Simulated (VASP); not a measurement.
A run of VASP 6.6.1 is set up as follows.

Contents of INCAR:

```
  ALGO = Normal
  DIPOL = 0.5 0.5 0.620
  EDIFF = 1E-6
  ENCUT = 400
  GGA = PS
  GGA_COMPAT = False
  IDIPOL = 3
  ISIF = 2
  ISMEAR = 0
  IVDW = 12
  LASPH = True
  LCHARG = True
  LDIPOL = True
  LELF = True
  LREAL = False
  LVACPOTAV = True
  LVHAR = True
  LWAVE = False
  NBANDS = 20
  NELM = 120
  NELMDL = -8
  PREC = Accurate
  SIGMA = 0.04
```

The input KPOINTS:

```
k-points
0
Gamma
  12 12 1
```

POSCAR

```
WS2
1.0
    3.1238467834      0.0000000000      0.0000000000
   -1.5619233917      2.7053306720      0.0000000000
    0.0000000000      0.0000000000     24.4600000000
S W
2 1
Direct
    0.0000000000      0.0000000000      0.5559933171
    0.0000000000      0.0000000000      0.6843591941
    0.3333333333      0.6666666667      0.6200642865
```

Potentials or basis: VASP PAW PBE potentials, release 64 (S, W_sv).

Launch:

```console
$ cat potpaw_PBE.64/S/POTCAR potpaw_PBE.64/W_sv/POTCAR > POTCAR
$ mpirun -np 1 vasp_std > vasp.out
```

**Question.** Predict the dispersion energy per atom.

**Answer.** -0.252 eV.

**Question.** Estimate the largest force.

**Answer.** 0.122 eV/Å.

**Question.** What does it give for the band gap on the k mesh?

**Answer.** 2.00 eV, indirect (least direct gap 2.03 eV).

Forces on the atoms (eV/Å):
```
S    0.000  0.000 -0.122
S    0.000  0.000  0.027
W    0.000  0.000  0.094
```

Caveat: the PAW data sets were made with another functional, which shifts forces and pressure a little; spin-orbit coupling is left out, which moves the levels of the heavy elements.

Cost: the PBEsol+D3(BJ) single point behind this (3 atoms in its input) took 34 s of wall time on one MPI rank of Intel Xeon 6975P-C (Granite Rapids). The host was shared, so the time is rough.
